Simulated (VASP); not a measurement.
# Sb (Pm-3m) in VASP: single point with PBEsol

Aim: the single point of Sb with PBEsol.

Program: VASP 6.6.1. These are calculated values, not measurements. Logs are shortened: lines on timing, memory, paths and dates and some standing lists are left out, and cuts for length are marked.

### Step 1. The cell of the first run

Symmetry: Pm-3m, No. 221, cubic system. Conventional cell: a = 2.423 Å, b = 2.423 Å, c = 2.423 Å, α = 90.00°, β = 90.00°, γ = 90.00°. Sb (site symmetry m-3m) has 6 Sb at 2.42 Å within 3.2 Å.

This isn't the form of Sb at room conditions, which is rhombohedral.

### Step 2. Single point, PBEsol

Input file INCAR:

```
SYSTEM = Sb
ALGO = Normal ; EDIFF = 1E-6
ENCUT = 500 ; GGA = PS
GGA_COMPAT = .False. ; ISIF = 2
ISMEAR = -1 ; LASPH = .True.
LCHARG = .False. ; LREAL = .False.
LWAVE = .False. ; NBANDS = 8
NELM = 120 ; PREC = Accurate
SIGMA = 0.05
```

Input file KPOINTS:

```
k-points
0
Gamma
  15 15 15
  0 0 0
```

Input file POSCAR:

```
Sb
1.0
    2.4227437979      0.0000000000      0.0000000000
    0.0000000000      2.4227437979      0.0000000000
    0.0000000000      0.0000000000      2.4227437979
Sb
1
Direct
    0.0000000000      0.0000000000      0.0000000000
```

Potentials or basis: VASP PAW PBE potentials, release 64 (Sb).

Launch:

```console
> cat potpaw_PBE.64/Sb/POTCAR > POTCAR
> mpirun -np 1 vasp_std > vasp.out
```

OUTCAR:

```text
SYSTEM = Sb
   EDIFF = 1E-6
   ENCUT = 500
   GGA = PS
   ISIF = 2
   ISMEAR = -1
   LASPH = .True.
   LREAL = .False.
   NELM = 120
   PREC = Accurate

 ion  position               nearest neighbor table
   1  0.000  0.000  0.000-

  LATTYP: Found a simple cubic cell.
 ALAT       =     2.4227437979

  Lattice vectors:

 A1 = (   2.4227437979,   0.0000000000,   0.0000000000)
 A2 = (   0.0000000000,   2.4227437979,   0.0000000000)
 A3 = (   0.0000000000,   0.0000000000,   2.4227437979)

Analysis of symmetry for initial positions (statically):
=====================================================================
 Subroutine PRICEL returns:
 Original cell was already a primitive cell.

 Routine SETGRP: Setting up the symmetry group for a
 simple cubic supercell.

 Subroutine GETGRP returns: Found 48 space group operations
 (whereof 48 operations were pure point group operations)
 out of a pool of 48 trial point group operations.

The static configuration has the point symmetry O_h .

Analysis of symmetry for dynamics (positions and initial velocities):
=====================================================================
 Subroutine PRICEL returns:
 Original cell was already a primitive cell.

 Routine SETGRP: Setting up the symmetry group for a
 simple cubic supercell.

 Subroutine GETGRP returns: Found 48 space group operations
 (whereof 48 operations were pure point group operations)
 out of a pool of 48 trial point group operations.

The dynamic configuration has the point symmetry O_h .

 Subroutine INISYM returns: Found 48 space group operations
 (whereof 48 operations are pure point group operations),
 and found     1 'primitive' translations

----------------------------------------------------------------------------------------

                                     Primitive cell

  volume of cell :      14.2207

  direct lattice vectors                    reciprocal lattice vectors
     2.422743798  0.000000000  0.000000000     0.412755158  0.000000000  0.000000000
     0.000000000  2.422743798  0.000000000     0.000000000  0.412755158  0.000000000
     0.000000000  0.000000000  2.422743798     0.000000000  0.000000000  0.412755158

  length of vectors
     2.422743798  2.422743798  2.422743798     0.412755158  0.412755158  0.412755158

  position of ions in fractional coordinates (direct lattice)
     0.000000000  0.000000000  0.000000000

  ion indices of the primitive-cell ions
   primitive index   ion index
                 1           1

----------------------------------------------------------------------------------------

 KPOINTS: k-points

Automatic generation of k-mesh.
 Grid dimensions read from file:
 generate k-points for:   15   15   15

 Generating k-lattice:

  Cartesian coordinates                     Fractional coordinates (reciprocal lattice)
     0.027517011  0.000000000  0.000000000     0.066666667  0.000000000  0.000000000
     0.000000000  0.027517011  0.000000000     0.000000000  0.066666667  0.000000000
     0.000000000  0.000000000  0.027517011     0.000000000  0.000000000  0.066666667

  Length of vectors
     0.027517011  0.027517011  0.027517011

  Shift w.r.t. Gamma in fractional coordinates (k-lattice)
     0.000000000  0.000000000  0.000000000

 Subroutine IBZKPT returns following result:
 ===========================================

 Found    120 irreducible k-points:

 Following reciprocal coordinates:
            Coordinates               Weight
  0.000000  0.000000  0.000000      1.000000
  0.066667  0.000000  0.000000      6.000000
  0.133333  0.000000  0.000000      6.000000
  0.200000  0.000000  0.000000      6.000000
  0.266667  0.000000  0.000000      6.000000
  0.333333  0.000000  0.000000      6.000000
[... 16 lines left out ...]
  0.266667  0.200000  0.000000     24.000000
  0.333333  0.200000  0.000000     24.000000
 [... further k-points ...]
   k-points           NKPTS =    120   k-points in BZ     NKDIM =    120   number of bands    NBANDS=      8
   number of dos      NEDOS =    301   number of ions     NIONS =      1
   total plane-waves  NPLWV =   5832
   dimension x,y,z NGX =    18 NGY =   18 NGZ =   18
   dimension x,y,z NGXF=    36 NGYF=   36 NGZF=   36
   ions per type =               1
   NGX,Y,Z   is equivalent  to a cutoff of  12.35, 12.35, 12.35 a.u.
   NGXF,Y,Z  is equivalent  to a cutoff of  24.70, 24.70, 24.70 a.u.
 SYSTEM =  Sb
   PREC   = accura    normal or accurate (medium, high low for compatibility)
   ISTART =      0    job   : 0-new  1-cont  2-samecut
   ICHARG =      2    charge: 1-file 2-atom 10-const
   ISPIN  =      1    spin polarized calculation?
   LNONCOLLINEAR =      F non collinear calculations
   LSORBIT =      F    spin-orbit coupling
   LASPH  =      T    aspherical Exc in radial PAW
   ENCUT  =  500.0 eV  36.75 Ry    6.06 a.u.   4.42  4.42  4.42*2*pi/ulx,y,z
   NELM   =    120;   NELMIN=  2; NELMDL= -5     # of ELM steps
   EDIFF  = 0.1E-05   stopping-criterion for ELM
   LREAL  =      F    real-space projection
   EDIFFG = 0.1E-04   stopping-criterion for IOM
   NSW    =      0    number of steps for IOM
   IBRION =     -1    ionic relax: 0-MD 1-quasi-New 2-CG
   NFREE  =      0    steps in history (QN), initial steepest desc. (CG)
   ISIF   =      2    stress and relaxation
   ISYM   =      2    0-nonsym 1-usesym 2-fastsym
   POTIM  = 0.5000    time-step for ionic-motion
   TEBEG  =    0.0;   TEEND  =   0.0 temperature during run
   PSTRESS=    0.0 pullay stress
   NELECT =       5.0000    total number of electrons
   NUPDOWN=      -1.0000    fix difference up-down
   EMIN   =  10.00;   EMAX   =-10.00  energy-range for DOS
   EFERMI =   0.00;   METHOD = LEGACY
   ISMEAR =    -1;   SIGMA  =   0.05  broadening in eV -4-tet -1-fermi 0-gaus
   EFERMI_NEDOS =   21; number of points for ismear=-14 and -15
   IALGO  =     38    algorithm
   IMIX   =      4    mixing-type and parameters
     AMIX     =   0.40;   BMIX     =  1.00
     AMIX_MAG =   1.60;   BMIX_MAG =  1.00
  volume/ion in A,a.u.               =      14.22        95.97
  Fermi-wavevector in a.u.,A,eV,Ry     =   1.155466  2.183515 18.165175  1.335103
  Thomas-Fermi vector in A             =   2.292095
   LORBIT       =      0    0 simple, 1 ext, 2 COOP (PROOUT), +10 PAW based schemes
   GGA     = PS    functional components
   LHFCALC =     F    Hartree Fock is set to
   AEXX    =    0.0000 exact exchange contribution
   IVDW    =     0    specifies the selected vdW correction
   LEPSILON=     F    determine dielectric tensor
   LRPA    =     F    only Hartree local field effects (RPA)
 non-spin polarized calculation
  energy-cutoff  :      500.00
  volume of cell :       14.22
 maximum number of plane-waves:       371
 NGX is ok and might be reduce to    18

 number of electron       5.0000000 magnetization

 Free energy of the ion-electron system (eV)
  ---------------------------------------------------
  ext. energy  EPLUGINS =         0.00000000
  ---------------------------------------------------
  free energy    TOTEN  =         0.80807461 eV

  energy without entropy =        0.81235913  energy(sigma->0) =        0.81021687

 E-fermi :  20.3773     XC(G=0): -13.2117

 val. band max:       20.3179307508   @ k =   0.2667   0.2000   0.0000
 cond. band min:      20.4002590013   @ k =   0.4667   0.4000   0.0667
 fundamental gap:      0.0823282505
 Fermi energy:        20.3772532175

 k-point     1 :       0.0000    0.0000    0.0000
  band No.  band energies     occupation
      1      -0.6386      2.00000
      2      25.1357      0.00000
      3      25.1357      0.00000
      4      25.1357      0.00000
      5      28.6706      0.00000
      6      28.6706      0.00000
      7      33.7211      0.00000
      8      41.6663      0.00000

 k-point     2 :       0.0667    0.0000    0.0000
  band No.  band energies     occupation
      1      -0.5131      2.00000
      2      23.5880      0.00000
      3      25.2917      0.00000
      4      25.2917      0.00000
      5      28.7052      0.00000
      6      29.6482      0.00000
      7      34.3362      0.00000
      8      40.9279      0.00000

 k-point     3 :       0.1333    0.0000    0.0000
  band No.  band energies     occupation
      1      -0.1353      2.00000
      2      20.9062      0.00005
      3      25.7500      0.00000
      4      25.7500      0.00000
      5      28.8105      0.00000
      6      30.6265      0.00000
      7      36.1409      0.00000
      8      39.4000      0.00000

 k-point     4 :       0.2000    0.0000    0.0000
  band No.  band energies     occupation
      1       0.4983      2.00000
      2      18.0734      2.00000
      3      26.4820      0.00000
      4      26.4820      0.00000
      5      28.9911      0.00000
      6      31.1224      0.00000
      7      37.4535      0.00000
      8      38.5271      0.00000

 k-point     5 :       0.2667    0.0000    0.0000
  band No.  band energies     occupation
      1       1.3926      2.00000
      2      15.2860      2.00000
      3      27.4405      0.00000
      4      27.4405      0.00000
      5      29.2535      0.00000
      6      31.4333      0.00000
      7      35.7437      0.00000
      8      37.5590      0.00000
[... 177 lines left out ...]
 k-point    22 :       0.2000    0.2000    0.0000
  band No.  band energies     occupation
      1       1.6299      2.00000
      2      18.4508      2.00000
      3      20.0124      1.99865
      4      27.8289      0.00000
      5      30.3607      0.00000
      6      33.0634      0.00000
      7      35.4284      0.00000
      8      38.4435      0.00000

 k-point    23 :       0.2667    0.2000    0.0000
  band No.  band energies     occupation
      1       2.5181      2.00000
      2      16.2274      2.00000
      3      20.3179      1.53221
      4      28.7862      0.00000
      5      30.6826      0.00000
      6      31.1946      0.00000
      7      36.0773      0.00000
      8      37.8315      0.00000

 k-point    24 :       0.3333    0.2000    0.0000
  band No.  band energies     occupation
      1       3.6656      2.00000
      2      13.6628      2.00000
      3      21.2971      0.00000
      4      29.2728      0.00000
      5      29.9068      0.00000
      6      31.1458      0.00000
      7      35.8069      0.00000
      8      36.8748      0.00000

 [... further k-points ...]

------------------------ aborting loop because EDIFF is reached ----------------------------------------

  FORCE on cell =-STRESS in cart. coord.  units (eV):
  Direction    XX          YY          ZZ          XY          YZ          ZX
  --------------------------------------------------------------------------------------
  -------------------------------------------------------------------------------------
  Total       20.1507881     20.1507881     20.1507881      0.0000000      0.0000000     -0.0000000
  in kB     2270.2837859   2270.2837859   2270.2837859      0.0000000      0.0000000     -0.0000000
  external PRESSURE =    2270.2837859 kB  Pullay stress =       0.0000000 kB

 VOLUME and BASIS-vectors are now :
 -----------------------------------------------------------------------------
  energy-cutoff  :      500.00
  volume of cell :       14.22
      direct lattice vectors                 reciprocal lattice vectors
     2.422743798  0.000000000  0.000000000     0.412755158  0.000000000  0.000000000
     0.000000000  2.422743798  0.000000000     0.000000000  0.412755158  0.000000000
     0.000000000  0.000000000  2.422743798     0.000000000  0.000000000  0.412755158

 POSITION                                       TOTAL-FORCE (eV/Angst)
 -----------------------------------------------------------------------------------
      0.00000      0.00000      0.00000         0.000000      0.000000      0.000000
 -----------------------------------------------------------------------------------
    total drift:                                0.000000      0.000000      0.000000

  FREE ENERGIE OF THE ION-ELECTRON SYSTEM (eV)
  ---------------------------------------------------
  free  energy   TOTEN  =         0.8080746089 eV

  energy  without entropy=        0.8123591281  energy(sigma->0) =        0.81021687
```

Wall time 17 s (1 thread of Intel Xeon 8481C, shared host); peak memory 0.12 GiB.

What came out:

```
Free energy            : 0.8081 eV
Pressure               : 227.0 GPa
Band gap on the k mesh : zero (an odd number of electrons rules out a gap without spin polarisation)
```

Caveat: the cell stands under pressure; the PAW data sets were made with another functional, which shifts forces and pressure a little; spin-orbit coupling is left out, which moves the levels of the heavy elements; an odd number of electrons without spin polarisation forces a metal; a magnetic or distorted state may lie lower.

The gap in the log of VASP goes by the Fermi energy; the results here count the filled bands.